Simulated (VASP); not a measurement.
Input of a VASP 6.6.1 run:

POSCAR

```
HfN
1.0
    0.0000000000      2.2626988803      2.2626988803
    2.2626988803      0.0000000000      2.2626988803
    2.2626988803      2.2626988803      0.0000000000
Hf N
1 1
Direct
    0.0000000000      0.0000000000     -0.1562529569
    0.5000000000      0.5000000000      0.5000000000
```

The input INCAR.step1:

```
  PREC = Accurate
  ENCUT = 520
  ISMEAR = 0
  SIGMA = 0.15
  LREAL = F
  LASPH = T
  NELM = 80
  NBANDS = 14
  GGA = PE
  ALGO = Normal
  EDIFF = 1E-4
  LWAVE = T
  LCHARG = F
```

File INCAR.step2:

```
  PREC = Accurate
  ENCUT = 520
  EDIFF = 1E-6
  ISMEAR = 0
  SIGMA = 0.15
  LREAL = F
  LASPH = T
  NELM = 80
  ALGO = Normal
  ISIF = 2
  LWAVE = F
  LCHARG = F
  METAGGA = R2SCAN
  LMIXTAU = T
  NBANDS = 14
  ISTART = 1
```

Contents of KPOINTS:

```
regular mesh
0
Gamma
  22 22 22
```

Potentials or basis: VASP PAW PBE potentials, release 64 (Hf_pv, N).

The run is started by

```sh
$ cat potpaw_PBE.64/Hf_pv/POTCAR potpaw_PBE.64/N/POTCAR > POTCAR
$ cp INCAR.step1 INCAR
$ mpirun -np 1 vasp_std > vasp.out
$ cp INCAR.step2 INCAR
$ mpirun -np 1 vasp_std > vasp.out
```

Question: Predict the largest force.

Answer: 5.426 eV/Å.

Question: Estimate the band gap on the k mesh.

Answer: Zero (an odd number of electrons rules out a gap without spin polarisation).

Question: Estimate the pressure.

Answer: 29.0 GPa.

Forces in eV/Å, atoms in the order of the input:
```
Hf   3.837  3.837  0.000
N   -3.837 -3.837  0.000
```

Caveat: the cell differs from its parent crystal (all Hf atoms moved -0.500 Å, as atom 1 along Cartesian [1 1 0]); the stress differs along the axes, from 3 to 42 GPa; the PAW data sets were made with another functional, which shifts forces and pressure a little; spin-orbit coupling is left out, which moves the levels of the heavy elements; an odd number of electrons without spin polarisation forces a metal; a magnetic or distorted state may lie lower.

The r2SCAN single point behind this (2 atoms in its input) needed 20 min of wall time on one MPI rank of AMD EPYC 7R13 (Zen 3). The host was shared with other jobs.
